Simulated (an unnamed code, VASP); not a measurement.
## One calculation of Be2Se, two programs

```xyz
3
Lattice="3.4092 0.0000 0.0000 -1.7046 2.9525 0.0000 0.0000 0.0000 4.5664" Properties=species:S:1:pos:R:3 pbc="T T T"
Be    0.0000    1.9683    3.1111
Be    1.7046    0.9842    1.7889
Se    0.0000    1.9683    0.8080
```

Change from the starting cell: the structure that the rattled cell fell into.

Alike in both runs: functional PBE; k mesh 18 × 18 × 10; occupations gaussian, width 0.1 eV; no spin polarisation.

The unnamed code relaxed the structure, and its values are those at the end. VASP's run is a single point on that final structure, the one shown.

|  | VASP | unnamed code |
| --- | --- | --- |
| version | VASP 6.6.1 | unnamed code |
| potentials or method | VASP PAW PBE potentials, release 64 (Be, Se) | scalar-relativistic, plane waves, PAW |
| plane-wave cutoff (eV) | 520 | 420 |
| valence electrons in the cell | 10 | 20 |

|  | VASP | unnamed code | unnamed code less VASP |
| --- | --- | --- | --- |
| gap on the k mesh at the Fermi level (eV) | none | none | - |
| pressure (GPa) | 0.2 | 0.0 | -0.17 |
| rms of the force components (eV/Å) | 0.009 | 0.001 | -0.0086 |

A gap of «none» marks a metal or a gap that the smearing closes. VASP's potentials hold 10 valence electrons a cell and the unnamed code's 20, so a difference there can come from the potentials and not from the codes.

How long it took:

- unnamed code: 84 s of wall time on 1 thread of an AMD EPYC 7R43 (Zen 3), started by `dft run input.yaml --threads 1 --pin off --max-ram 2560MiB --backend cpu --events-out ev --progress --plain --runs-dir out`.

Each time is that of a single run on a shared host, so it is rough. The unnamed code's time covers its whole relaxation, of 5 steps. The unnamed code was a development build. These times show the scale of the cost.
